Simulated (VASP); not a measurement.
The system is Na4AlO.

```xyz
6
Lattice="0.0000 3.7527 3.7527 3.7527 0.0000 3.7527 3.7527 3.7527 0.0000" Properties=species:S:1:pos:R:3 pbc="T T T"
Na    2.8305    4.6749    4.6749
Na    2.8305    2.8305    2.8305
Na    4.6749    2.8305    4.6749
Na    4.6749    4.6749    2.8305
Al    5.6290    5.6290    5.6290
O     0.0000    0.0000    0.0000
```

The cell was generated, and may not be a known phase.

```yaml
Program: VASP 6.6.1
Task: relaxation of cell and atoms
Functional: PBE
Potentials_or_basis: VASP PAW PBE potentials, release 64 (Na_pv, Al, O)
Cutoff: 600 eV
k_mesh: 4 × 4 × 4
Occupations: gaussian, width 0.2 eV
Spin: no spin polarisation
```

At the start: pressure 9.0 GPa; volume 17.62 Å³/atom.

Problem. Where does the relaxation end?

Solution. Over 7 steps the energy falls by 141.7 meV/atom and the volume is 23.87 Å³/atom (+35.5 %); space group F-43m (No. 216, to 0.1 Å) before and after.

Step by step:
| step | energy change (eV) | largest force (eV/Å) | pressure (GPa) | volume (Å³) |
| --- | --- | --- | --- | --- |
| 1 | 0.0000 | 0.6646 | 9.04 | 105.69 |
| 2 | -0.6445 | 0.1036 | 3.54 | 121.64 |
| 3 | -0.8147 | 0.1848 | 1.08 | 134.34 |
| 4 | -0.8293 | 0.2663 | 0.43 | 139.16 |
| 5 | -0.8296 | 0.2841 | 0.28 | 140.33 |
| 6 | -0.8450 | 0.1424 | 0.11 | 141.81 |
| 7 | -0.8501 | 0.0129 | -0.03 | 143.24 |

Final structure:
```yaml
crystal:
  lattice:
    - [0.00000, 4.15281, 4.15281]
    - [4.15281, 0.00000, 4.15281]
    - [4.15281, 4.15281, 0.00000]
  atoms:
    - { symbol: Na, position: [0.87695, 0.37435, 0.37435] }
    - { symbol: Na, position: [0.37435, 0.37435, 0.37435] }
    - { symbol: Na, position: [0.37435, 0.87695, 0.37435] }
    - { symbol: Na, position: [0.37435, 0.37435, 0.87695] }
    - { symbol: Al, position: [0.75000, 0.75000, 0.75000] }
    - { symbol: O, position: [0.00000, 0.00000, 0.00000] }
```

Caveat: the k points lie up to 0.33 Å⁻¹ apart in the final cell, too coarse for converged energies and pressures of a metal; the volume moved by over 15 % at a fixed basis, so the end points are rough.

The PBE cell relaxation behind this (6 atoms in its input) took 3.7 min of wall time on one MPI rank of Intel Xeon 8481C. Launch command: `mpirun -np 1 vasp_std > vasp.out`. The host was shared with other jobs.
